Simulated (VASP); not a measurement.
# Ta (Im-3m) in VASP: settings compared, part 2 of 2

VASP 6.6.1. The steps go on from the part before.

## 3. Single point, RPBE

This run uses another cell than the first one, of 18.59 Å³/atom.

The input, INCAR:

```
ALGO     = Normal         # electronic algorithm
EDIFF    = 1E-6           # SCF threshold, eV
ENCUT    = 500            # plane-wave cutoff, eV
GGA      = RP             # functional
GGA_COMPAT= False        
ISIF     = 2              # what is computed and relaxed
ISMEAR   = 0              # smearing method
LASPH    = True           # aspherical terms in the spheres
LCHARG   = True           # write CHGCAR
LELF     = True           # ELF
LREAL    = False          # projectors in reciprocal space
LVHAR    = True         
LWAVE    = False          # write WAVECAR
NBANDS   = 12             # bands
NELM     = 120            # most SCF steps
PREC     = Accurate       # precision mode
SIGMA    = 0.1            # smearing width, eV
```

The input, KPOINTS:

```
k-points
0
Gamma
  12 12 12
```

The input, POSCAR:

```
Ta
1.0
   -1.6687160257      1.6687160257      1.6687160257
    1.6687160257     -1.6687160257      1.6687160257
    1.6687160257      1.6687160257     -1.6687160257
Ta
1
Direct
    0.0000000000      0.0000000000      0.0000000000
```

Potentials or basis: VASP PAW PBE potentials, release 64 (Ta_pv).

Launch:

```bash
cat potpaw_PBE.64/Ta_pv/POTCAR > POTCAR
mpirun -np 1 vasp_std > vasp.out
```

Run time: 18 s. Hardware: 1 thread of Intel Xeon 8481C, shared host; peak memory 0.15 GiB.

The run converged. Its results:

| Quantity | Value |
| --- | --- |
| Free energy | -11.3080 eV |
| Pressure | 0.0 GPa |
| Band gap on the k mesh | zero (an odd number of electrons rules out a gap without spin polarisation) |

Levels at points of the mesh, in eV from the Fermi level:
| k point | band 2 | band 3 | band 4 | band 5 | band 6 | band 7 | band 8 | band 9 | band 10 | band 11 |
| --- | --- | --- | --- | --- | --- | --- | --- | --- | --- | --- |
| (0.00, 0.00, 0.00) | -33.19 | -33.19 | -7.77 | 0.78 | 0.78 | 0.78 | 3.95 | 3.95 | 14.85 | 14.85 |
| (0.50, 0.00, 0.00) | -33.54 | -33.20 | -4.20 | -1.41 | 1.44 | 3.81 | 4.81 | 7.53 | 11.29 | 11.79 |
| (0.50, 0.50, 0.50) | -33.93 | -33.93 | -3.58 | -3.58 | 6.62 | 6.62 | 6.62 | 8.38 | 8.38 | 8.38 |

Caveat: the PAW data sets were made with another functional, which shifts forces and pressure a little; spin-orbit coupling is left out, which moves the levels of the heavy elements.

## 4. Relaxation of cell and atoms, r2SCAN+D4

The input, POSCAR:

```
Ta
1.0
   -1.6512800000      1.6512800000      1.6512800000
    1.6512800000     -1.6512800000      1.6512800000
    1.6512800000      1.6512800000     -1.6512800000
Ta
1
Direct
    0.0000000000      0.0000000000      0.0000000000
```

The input, INCAR.step1:

```
ALGO = Normal
EDIFF = 1E-5
EDIFFG = -0.005
ENCUT = 550
GGA = PE
GGA_COMPAT = F
IBRION = 2
ISIF = 3
ISMEAR = 0
LASPH = T
LCHARG = F
LREAL = F
LWAVE = T
NELM = 120
NELMIN = 4
NSW = 100
PREC = Accurate
SIGMA = 0.1
```

The input, INCAR.step2:

```
ALGO = Normal
EDIFF = 1E-7
EDIFFG = -0.005
ENCUT = 550
GGA_COMPAT = F
IBRION = 2
ISIF = 3
ISMEAR = 0
ISTART = 1
IVDW = 13
LASPH = T
LCHARG = F
LMIXTAU = T
LREAL = F
LWAVE = F
METAGGA = R2SCAN
NELM = 120
NELMIN = 4
NSW = 80
PREC = Accurate
SIGMA = 0.1
VDW_A1 = 0.51559235
VDW_A2 = 5.77342911
VDW_S6 = 1.0
VDW_S8 = 0.6018749
```

KPOINTS is that of step 3.

Potentials or basis: VASP PAW PBE potentials, release 64 (Ta_pv).

Launch:

```bash
cat potpaw_PBE.64/Ta_pv/POTCAR > POTCAR
cp INCAR.step1 INCAR
mpirun -np 1 vasp_std > vasp.out
cp INCAR.step2 INCAR
mpirun -np 1 vasp_std > vasp.out
```

OUTCAR:

```text
EDIFF = 1E-7
   EDIFFG = -0.005
   ENCUT = 550
   IBRION = 2
   ISIF = 3
   ISMEAR = 0
   ISTART = 1
   IVDW = 13
   LASPH = T
   LREAL = F
   METAGGA = R2SCAN
   NELM = 120
   NELMIN = 4
   NSW = 80
   PREC = Accurate

 ion  position               nearest neighbor table
   1  0.000  0.000  0.000-

  LATTYP: Found a body centered cubic cell.
 ALAT       =     3.3025600000

  Lattice vectors:

 A1 = (  -1.6512800000,   1.6512800000,   1.6512800000)
 A2 = (   1.6512800000,  -1.6512800000,   1.6512800000)
 A3 = (   1.6512800000,   1.6512800000,  -1.6512800000)

Analysis of symmetry for initial positions (statically):
=====================================================================
 Subroutine PRICEL returns:
 Original cell was already a primitive cell.

 Routine SETGRP: Setting up the symmetry group for a
 body centered cubic supercell.

 Subroutine GETGRP returns: Found 48 space group operations
 (whereof 48 operations were pure point group operations)
 out of a pool of 48 trial point group operations.

The static configuration has the point symmetry O_h .

Analysis of symmetry for dynamics (positions and initial velocities):
=====================================================================
 Subroutine PRICEL returns:
 Original cell was already a primitive cell.

 Routine SETGRP: Setting up the symmetry group for a
 body centered cubic supercell.

[... 147 lines left out ...]
  ---------------------------------------------------
  ext. energy  EPLUGINS =         0.00000000
  ---------------------------------------------------
  free energy    TOTEN  =       -48.57182838 eV

  energy without entropy =      -48.56130433  energy(sigma->0) =      -48.56656636

------------------------ aborting loop because EDIFF is reached ----------------------------------------

  DFT-D4 for vdW energy calculation

  Edisp (eV):   -0.09770
[... 69 lines left out ...]
--------------------------------------- Ionic step        3  -------------------------------------------

 number of electron      11.0000002 magnetization

 Free energy of the ion-electron system (eV)
  ---------------------------------------------------
  ext. energy  EPLUGINS =         0.00000000
  ---------------------------------------------------
  free energy    TOTEN  =       -48.57185823 eV

  energy without entropy =      -48.56133288  energy(sigma->0) =      -48.56659556

 E-fermi :   5.2792     XC(G=0): -13.7688

 val. band max:        5.2782279699   @ k =   0.3333   0.0000   0.0000
 cond. band min:       5.2870698535   @ k =   0.1667   0.0833   0.0000
 fundamental gap:      0.0088418836
 Fermi energy:         5.2791829040

 k-point     1 :       0.0000    0.0000    0.0000
  band No.  band energies     occupation
      1     -28.8928      2.00000
      2     -28.8928      2.00000
      3     -28.8928      2.00000
      4      -3.0058      2.00000
      5       6.1666      0.00000
      6       6.1666      0.00000
      7       6.1666      0.00000
      8       9.6570      0.00000
      9       9.6570      0.00000
[... 265 lines left out ...]
 k-point    24 :       0.4167    0.0833    0.0833
  band No.  band energies     occupation
      1     -30.0462      2.00000
      2     -29.3459      2.00000
      3     -28.9834      2.00000
      4       1.4092      2.00000
      5       3.6597      2.00000
      6       6.1056      0.00000
      7       9.7912      0.00000
      8      10.6377      0.00000
      9      14.4130      0.00000

 [... further k-points ...]

------------------------ aborting loop because EDIFF is reached ----------------------------------------

  DFT-D4 for vdW energy calculation

  Edisp (eV):   -0.09768
[... 24 lines left out ...]
  FREE ENERGIE OF THE ION-ELECTRON SYSTEM (eV)
  ---------------------------------------------------
  free  energy   TOTEN  =       -48.6695332621 eV

  energy  without entropy=      -48.6590079176  energy(sigma->0) =      -48.66427059

 reached required accuracy - stopping structural energy minimisation
```

It took 1.7 min on 1 thread of Intel Xeon 8481C, shared host; peak memory 0.16 GiB.

What came out:

- Free energy: -48.6695 eV
- Relaxed volume: 18.02 Å³/atom
- Relaxed cell: a = 2.860 Å, b = 2.860 Å, c = 2.860 Å, α = 109.47°, β = 109.47°, γ = 109.47°
- Space group after relaxing (to 0.1 Å): Im-3m (No. 229)
- Energy gained by relaxing: 0.0 meV/atom
- Ionic steps: 3
- Pressure after relaxing: 0.0 GPa
- Band gap on the k mesh: zero (an odd number of electrons rules out a gap without spin polarisation)
- Dispersion energy per atom: -0.098 eV

Final structure:
```yaml
crystal:
  lattice:
    - [-1.65146, 1.65146, 1.65146]
    - [1.65146, -1.65146, 1.65146]
    - [1.65146, 1.65146, -1.65146]
  atoms:
    - { symbol: Ta, position: [0.00000, 0.00000, 0.00000] }
```

Caveat: the PAW data sets were made with another functional, which shifts forces and pressure a little; spin-orbit coupling is left out, which moves the levels of the heavy elements.

## 5. Overview

```tsv
task	level	cell	cutoff (eV)	gap on the mesh (eV)	pressure (GPa)	relaxed volume (Å³/atom)
relaxation of cell and atoms	PBEsol	relaxed from a = 2.860 Å, angles 109.5°, 1 atom	500	none	0.0	17.58
single point	RPBE	a = 2.890 Å, angles 109.5°, 1 atom	500	none	0.0	-
relaxation of cell and atoms	r2SCAN+D4	relaxed from a = 2.860 Å, angles 109.5°, 1 atom	550	none	0.0	18.02
```

Alike in all rows: potentials or basis VASP PAW PBE potentials, release 64 (Ta_pv); no spin polarisation; k mesh 12 × 12 × 12; smearing gaussian 0.1 eV.

Caveats: the PAW data sets were made with another functional, which shifts forces and pressure a little; spin-orbit coupling is left out, which moves the levels of the heavy elements.

Total energies depend on the potentials used, so only differences within one code and one set of settings carry meaning.

The gap in the log of VASP goes by the Fermi energy; the results here count the filled bands.